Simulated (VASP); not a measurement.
# Sn (P6_3/mmc) in VASP: further runs

The runs below take Sn through single point, relaxation of cell and atoms, with PBE.

Everything below comes from runs of VASP 6.6.1. Logs are shortened: lines on timing, memory, paths and dates and some standing lists are left out, and cuts for length are marked.

### Step 1. The cell of the first run

It takes space group P6_3/mmc (No. 194, hexagonal). Conventional cell: a = 3.364 Å, b = 3.364 Å, c = 5.669 Å, α = 90.00°, β = 90.00°, γ = 120.00°. Sn (site symmetry -6m2) has 12 Sn at 3.36 to 3.44 Å within 4.4 Å.

This isn't the form of Sn at room conditions, which is tetragonal (white tin).

### Step 2. Single point, PBE

The input, INCAR:

```
SYSTEM = Sn
  PREC = Accurate
  ENCUT = 520
  EDIFF = 1E-7
  ISMEAR = 0
  SIGMA = 0.1
  LREAL = .False.
  LASPH = .True.
  NELM = 100
  ALGO = Fast
  ISIF = 2
  LWAVE = .False.
  LCHARG = .True.
  GGA = PE
  LELF = .True.
  LVHAR = .True.
  NBANDS = 21
```

The input, KPOINTS:

```
Automatic mesh
0
Gamma
  15 15 8
  0 0 0
```

The input, POSCAR:

```
Sn
1.0
    3.3643620257      0.0000000000      0.0000000000
   -1.6821810129      2.9136229818      0.0000000000
    0.0000000000      0.0000000000      5.6691850348
Sn
2
Direct
    0.3333333333      0.6666666667      0.2500000000
    0.6666666667      0.3333333333      0.7500000000
```

Potentials or basis: VASP PAW PBE potentials, release 64 (Sn_d).

The run is started by

```sh
$ cat potpaw_PBE.64/Sn_d/POTCAR > POTCAR
$ mpirun -np 1 vasp_std > vasp.out
```

OUTCAR:

```text
SYSTEM = Sn
   PREC = Accurate
   ENCUT = 520
   EDIFF = 1E-7
   ISMEAR = 0
   LREAL = .False.
   LASPH = .True.
   NELM = 100
   ISIF = 2
   GGA = PE

 ion  position               nearest neighbor table
   1  0.333  0.667  0.250-   2 3.44   2 3.44   2 3.44   2 3.44   2 3.44   2 3.44
   2  0.667  0.333  0.750-   1 3.44   1 3.44   1 3.44   1 3.44   1 3.44   1 3.44

  LATTYP: Found a hexagonal cell.
 ALAT       =     3.3643620257
 C/A-ratio  =     1.6850698562

  Lattice vectors:

 A1 = (   3.3643620257,   0.0000000000,   0.0000000000)
 A2 = (  -1.6821810129,   2.9136229818,   0.0000000000)
 A3 = (   0.0000000000,   0.0000000000,   5.6691850348)

Analysis of symmetry for initial positions (statically):
=====================================================================
 Subroutine PRICEL returns:
 Original cell was already a primitive cell.

 Routine SETGRP: Setting up the symmetry group for a
 hexagonal supercell.

 Subroutine GETGRP returns: Found 24 space group operations
 (whereof 12 operations were pure point group operations)
 out of a pool of 24 trial point group operations.

The static configuration has the point symmetry D_3d.
 The point group associated with its full space group is D_6h.

Analysis of symmetry for dynamics (positions and initial velocities):
=====================================================================
 Subroutine PRICEL returns:
 Original cell was already a primitive cell.

 Routine SETGRP: Setting up the symmetry group for a
 hexagonal supercell.

 Subroutine GETGRP returns: Found 24 space group operations
 (whereof 12 operations were pure point group operations)
 out of a pool of 24 trial point group operations.

The dynamic configuration has the point symmetry D_3d.
 The point group associated with its full space group is D_6h.

 Subroutine INISYM returns: Found 24 space group operations
 (whereof 12 operations are pure point group operations),
 and found     1 'primitive' translations

----------------------------------------------------------------------------------------

                                     Primitive cell

  volume of cell :      55.5721

  direct lattice vectors                    reciprocal lattice vectors
     3.364362026  0.000000000  0.000000000     0.297233173  0.171607652  0.000000000
    -1.682181013  2.913622982  0.000000000     0.000000000  0.343215305  0.000000000
     0.000000000  0.000000000  5.669185035     0.000000000  0.000000000  0.176392196

  length of vectors
     3.364362026  3.364362026  5.669185035     0.343215305  0.343215305  0.176392196

  position of ions in fractional coordinates (direct lattice)
     0.333333333  0.666666667  0.250000000
     0.666666667  0.333333333  0.750000000

  ion indices of the primitive-cell ions
   primitive index   ion index
                 1           1
                 2           2

----------------------------------------------------------------------------------------

 KPOINTS: Automatic mesh

Automatic generation of k-mesh.
 Grid dimensions read from file:
 generate k-points for:   15   15    8

 Generating k-lattice:

  Cartesian coordinates                     Fractional coordinates (reciprocal lattice)
     0.019815545  0.011440510  0.000000000     0.066666667  0.000000000  0.000000000
     0.000000000  0.022881020  0.000000000     0.000000000  0.066666667  0.000000000
     0.000000000  0.000000000  0.022049025     0.000000000  0.000000000  0.125000000

  Length of vectors
     0.022881020  0.022881020  0.022049025

  Shift w.r.t. Gamma in fractional coordinates (k-lattice)
     0.000000000  0.000000000  0.000000000

 Subroutine IBZKPT returns following result:
 ===========================================

 Found    135 irreducible k-points:

 Following reciprocal coordinates:
            Coordinates               Weight
  0.000000  0.000000  0.000000      1.000000
  0.066667  0.000000  0.000000      6.000000
  0.133333  0.000000  0.000000      6.000000
  0.200000  0.000000  0.000000      6.000000
  0.266667  0.000000  0.000000      6.000000
  0.333333  0.000000  0.000000      6.000000
[... 16 lines left out ...]
  0.333333  0.200000  0.000000     12.000000
  0.400000  0.200000  0.000000      6.000000
 [... further k-points ...]
   k-points           NKPTS =    135   k-points in BZ     NKDIM =    135   number of bands    NBANDS=     21
   number of dos      NEDOS =    301   number of ions     NIONS =      2
   total plane-waves  NPLWV =  32928
   dimension x,y,z NGX =    28 NGY =   28 NGZ =   42
   dimension x,y,z NGXF=    56 NGYF=   56 NGZF=   84
   ions per type =               2
   NGX,Y,Z   is equivalent  to a cutoff of  13.84, 13.84, 12.32 a.u.
   NGXF,Y,Z  is equivalent  to a cutoff of  27.67, 27.67, 24.63 a.u.
 SYSTEM =  Sn
   PREC   = accura    normal or accurate (medium, high low for compatibility)
   ISTART =      0    job   : 0-new  1-cont  2-samecut
   ICHARG =      2    charge: 1-file 2-atom 10-const
   ISPIN  =      1    spin polarized calculation?
   LNONCOLLINEAR =      F non collinear calculations
   LSORBIT =      F    spin-orbit coupling
   LASPH  =      T    aspherical Exc in radial PAW
   ENCUT  =  520.0 eV  38.22 Ry    6.18 a.u.   6.26  6.26 10.54*2*pi/ulx,y,z
   NELM   =    100;   NELMIN=  2; NELMDL= -5     # of ELM steps
   EDIFF  = 0.1E-06   stopping-criterion for ELM
   LREAL  =      F    real-space projection
   EDIFFG = 0.1E-05   stopping-criterion for IOM
   NSW    =      0    number of steps for IOM
   IBRION =     -1    ionic relax: 0-MD 1-quasi-New 2-CG
   NFREE  =      0    steps in history (QN), initial steepest desc. (CG)
   ISIF   =      2    stress and relaxation
   ISYM   =      2    0-nonsym 1-usesym 2-fastsym
   POTIM  = 0.5000    time-step for ionic-motion
   TEBEG  =    0.0;   TEEND  =   0.0 temperature during run
   PSTRESS=    0.0 pullay stress
   NELECT =      28.0000    total number of electrons
   NUPDOWN=      -1.0000    fix difference up-down
   EMIN   =  10.00;   EMAX   =-10.00  energy-range for DOS
   EFERMI =   0.00;   METHOD = LEGACY
   ISMEAR =     0;   SIGMA  =   0.10  broadening in eV -4-tet -1-fermi 0-gaus
   EFERMI_NEDOS =   21; number of points for ismear=-14 and -15
   IALGO  =     68    algorithm
   IMIX   =      4    mixing-type and parameters
     AMIX     =   0.40;   BMIX     =  1.00
     AMIX_MAG =   1.60;   BMIX_MAG =  1.00
  volume/ion in A,a.u.               =      27.79       187.51
  Fermi-wavevector in a.u.,A,eV,Ry     =   1.302693  2.461732 23.089195  1.697008
  Thomas-Fermi vector in A             =   2.433744
   LORBIT       =      0    0 simple, 1 ext, 2 COOP (PROOUT), +10 PAW based schemes
   GGA     = PE    functional components
   LHFCALC =     F    Hartree Fock is set to
   AEXX    =    0.0000 exact exchange contribution
   IVDW    =     0    specifies the selected vdW correction
   LEPSILON=     F    determine dielectric tensor
   LRPA    =     F    only Hartree local field effects (RPA)
 non-spin polarized calculation
 RMM-DIIS sequential band-by-band and
 Gauss-broadening in eV      SIGMA  =   0.10
  energy-cutoff  :      520.00
  volume of cell :       55.57
 maximum number of plane-waves:      1515
 NGX is ok and might be reduce to    28

 number of electron      28.0000010 magnetization

 Free energy of the ion-electron system (eV)
  ---------------------------------------------------
  ext. energy  EPLUGINS =         0.00000000
  ---------------------------------------------------
  free energy    TOTEN  =        -7.58184965 eV

  energy without entropy =       -7.57676374  energy(sigma->0) =       -7.57930670

 E-fermi :   7.8285     XC(G=0): -10.2628

 val. band max:        7.8015310564   @ k =   0.4667   0.0667   0.1250
 cond. band min:       7.8286399166   @ k =   0.2667   0.0000   0.2500
 fundamental gap:      0.0271088602
 Fermi energy:         7.8285493371

 k-point     1 :       0.0000    0.0000    0.0000
  band No.  band energies     occupation
      1     -13.7009      2.00000
      2     -13.6912      2.00000
      3     -13.6878      2.00000
      4     -13.6878      2.00000
      5     -13.6791      2.00000
      6     -13.6791      2.00000
[... 13 lines left out ...]
     20      17.7733      0.00000
     21      19.2680      0.00000

 k-point     2 :       0.0667    0.0000    0.0000
  band No.  band energies     occupation
      1     -13.7017      2.00000
      2     -13.6917      2.00000
      3     -13.6844      2.00000
      4     -13.6816      2.00000
      5     -13.6755      2.00000
      6     -13.6731      2.00000
[... 13 lines left out ...]
     20      18.0497      0.00000
     21      19.1466      0.00000

 k-point     3 :       0.1333    0.0000    0.0000
  band No.  band energies     occupation
      1     -13.7101      2.00000
      2     -13.6860      2.00000
      3     -13.6813      2.00000
      4     -13.6643      2.00000
      5     -13.6601      2.00000
      6     -13.6561      2.00000
[... 13 lines left out ...]
     20      18.1885      0.00000
     21      18.8025      0.00000

 k-point     4 :       0.2000    0.0000    0.0000
  band No.  band energies     occupation
      1     -13.7235      2.00000
      2     -13.6867      2.00000
      3     -13.6685      2.00000
      4     -13.6565      2.00000
      5     -13.6482      2.00000
      6     -13.6388      2.00000
[... 13 lines left out ...]
     20      17.3524      0.00000
     21      18.8769      0.00000

 k-point     5 :       0.2667    0.0000    0.0000
  band No.  band energies     occupation
      1     -13.7381      2.00000
      2     -13.6919      2.00000
      3     -13.6716      2.00000
      4     -13.6563      2.00000
      5     -13.6500      2.00000
      6     -13.6095      2.00000
[... 13 lines left out ...]
     20      17.0543      0.00000
     21      18.6083      0.00000
[... 382 lines left out ...]
     20      18.3107      0.00000
     21      18.8777      0.00000

 k-point    22 :       0.2667    0.2000    0.0000
  band No.  band energies     occupation
      1     -13.7048      2.00000
      2     -13.7031      2.00000
      3     -13.6765      2.00000
      4     -13.6659      2.00000
      5     -13.6338      2.00000
      6     -13.6203      2.00000
[... 13 lines left out ...]
     20      18.3059      0.00000
     21      19.6432      0.00000

 k-point    23 :       0.3333    0.2000    0.0000
  band No.  band energies     occupation
      1     -13.7124      2.00000
      2     -13.7098      2.00000
      3     -13.6635      2.00000
      4     -13.6626      2.00000
      5     -13.6293      2.00000
      6     -13.6243      2.00000
[... 13 lines left out ...]
     20      18.1343      0.00000
     21      20.5226      0.00000

 k-point    24 :       0.4000    0.2000    0.0000
  band No.  band energies     occupation
      1     -13.7157      2.00000
      2     -13.7116      2.00000
      3     -13.6618      2.00000
      4     -13.6588      2.00000
      5     -13.6334      2.00000
      6     -13.6152      2.00000
[... 13 lines left out ...]
     20      18.0721      0.00000
     21      21.0986      0.00000

 [... further k-points ...]

------------------------ aborting loop because EDIFF is reached ----------------------------------------

  FORCE on cell =-STRESS in cart. coord.  units (eV):
  Direction    XX          YY          ZZ          XY          YZ          ZX
  --------------------------------------------------------------------------------------
  -------------------------------------------------------------------------------------
  Total       -0.0397973     -0.0397973     -0.0469434      0.0000000      0.0000000      0.0000000
  in kB       -1.1473805     -1.1473805     -1.3534059      0.0000000      0.0000000      0.0000000
  external PRESSURE =      -1.2160556 kB  Pullay stress =       0.0000000 kB

 VOLUME and BASIS-vectors are now :
 -----------------------------------------------------------------------------
  energy-cutoff  :      520.00
  volume of cell :       55.57
      direct lattice vectors                 reciprocal lattice vectors
     3.364362026  0.000000000  0.000000000     0.297233173  0.171607652  0.000000000
    -1.682181013  2.913622982  0.000000000     0.000000000  0.343215305  0.000000000
     0.000000000  0.000000000  5.669185035     0.000000000  0.000000000  0.176392196

 POSITION                                       TOTAL-FORCE (eV/Angst)
 -----------------------------------------------------------------------------------
     -0.00000      1.94242      1.41730         0.000000     -0.000000      0.000000
      1.68218      0.97121      4.25189        -0.000000      0.000000      0.000000
 -----------------------------------------------------------------------------------
    total drift:                               -0.000000      0.000000     -0.000000

  FREE ENERGIE OF THE ION-ELECTRON SYSTEM (eV)
  ---------------------------------------------------
  free  energy   TOTEN  =        -7.5818496538 eV

  energy  without entropy=       -7.5767637437  energy(sigma->0) =       -7.57930670
```

It took 5.7 min on 1 thread of AMD EPYC 7R43 (Zen 3), shared host; peak memory 0.22 GiB.

Results:

```
Free energy            : -7.5818 eV
Pressure               : -0.1 GPa
Band gap on the k mesh : zero (bands 14 and 15 overlap by 8.42 eV)
```

Levels at points of the mesh, in eV from the Fermi level:
```
           k point  band 11  band 12  band 13  band 14  band 15  band 16  band 17  band 18
(0.00, 0.00, 0.00)   -10.94    -7.03    -4.54     6.01     6.01     7.10     7.62     7.62
(0.00, 0.00, 0.50)    -9.74    -9.74     0.59     0.59     6.83     6.83     6.83     6.83
```

Caveat: spin-orbit coupling is left out, which moves the levels of the heavy elements.

### Step 3. Relaxation of cell and atoms, PBE

This run uses another cell than the first one, of 27.68 Å³/atom.

The input, INCAR:

```
SYSTEM = Sn
ALGO = Fast
EDIFF = 1E-6
EDIFFG = -0.01
ENCUT = 600
GGA = PE
IBRION = 2
ISIF = 3
ISMEAR = 0
LASPH = .TRUE.
LCHARG = .FALSE.
LREAL = .FALSE.
LWAVE = .FALSE.
NELM = 80
NSW = 80
PREC = Accurate
SIGMA = 0.1
```

The input, KPOINTS:

```
k-points
0
G
  15 15 8
  0 0 0
```

The input, POSCAR:

```
Sn
1.0
    3.4029676145      0.0000000000      0.0000000000
   -1.7014838073      2.9470564024      0.0000000000
    0.0000000000      0.0000000000      5.5192137380
Sn
2
Direct
    0.3333333333      0.6666666667      0.2500000000
    0.6666666667      0.3333333333      0.7500000000
```

Potentials or basis: VASP PAW PBE potentials, release 64 (Sn_d).

The run is started by

```sh
$ cat potpaw_PBE.64/Sn_d/POTCAR > POTCAR
$ mpirun -np 1 vasp_std > vasp.out
```

It took 19 min on 1 thread of AMD EPYC 7R43 (Zen 3), shared host; peak memory 0.24 GiB.

The run converged. Its results:

| Quantity | Value |
| --- | --- |
| Free energy | -7.5819 eV |
| Relaxed volume | 27.74 Å³/atom |
| Relaxed cell | a = 3.363 Å, b = 3.363 Å, c = 5.665 Å, α = 90.00°, β = 90.00°, γ = 120.00° |
| Space group after relaxing (to 0.1 Å) | P6_3/mmc (No. 194) |
| Energy gained by relaxing | 5.1 meV/atom |
| Ionic steps | 7 |
| Pressure after relaxing | 0.0 GPa |
| Band gap on the k mesh | zero (bands 14 and 15 overlap by 8.43 eV) |

The path:
| step | energy change (eV) | largest force (eV/Å) | pressure (GPa) | volume (Å³) |
| --- | --- | --- | --- | --- |
| 1 | 0.0000 | 0.0000 | 0.15 | 55.35 |
| 2 | -0.0075 | 0.0000 | -0.01 | 55.55 |
| 3 | -0.0100 | 0.0000 | -0.17 | 55.74 |
| 4 | -0.0100 | 0.0000 | -0.19 | 55.73 |
| 5 | -0.0100 | 0.0000 | -0.21 | 55.73 |
| 6 | -0.0102 | 0.0000 | 0.10 | 55.39 |
| 7 | -0.0102 | 0.0000 | 0.03 | 55.49 |

Final structure:
```
Sn
1.0
     3.36319    0.00000    0.00000
    -1.68159    2.91261    0.00000
     0.00000    0.00000    5.66471
Sn
2
Cartesian
  0.0000 1.9417 1.4162
  1.6816 0.9709 4.2485
```

Levels at points of the mesh, in eV from the Fermi level:
| k point | band 11 | band 12 | band 13 | band 14 | band 15 | band 16 | band 17 | band 18 |
| --- | --- | --- | --- | --- | --- | --- | --- | --- |
| (0.00, 0.00, 0.00) | -10.95 | -7.03 | -4.54 | 6.01 | 6.01 | 7.12 | 7.63 | 7.63 |
| (0.00, 0.00, 0.50) | -9.74 | -9.74 | 0.60 | 0.60 | 6.84 | 6.84 | 6.84 | 6.84 |

Caveat: spin-orbit coupling is left out, which moves the levels of the heavy elements.

The gap in the log of VASP goes by the Fermi energy; the results here count the filled bands.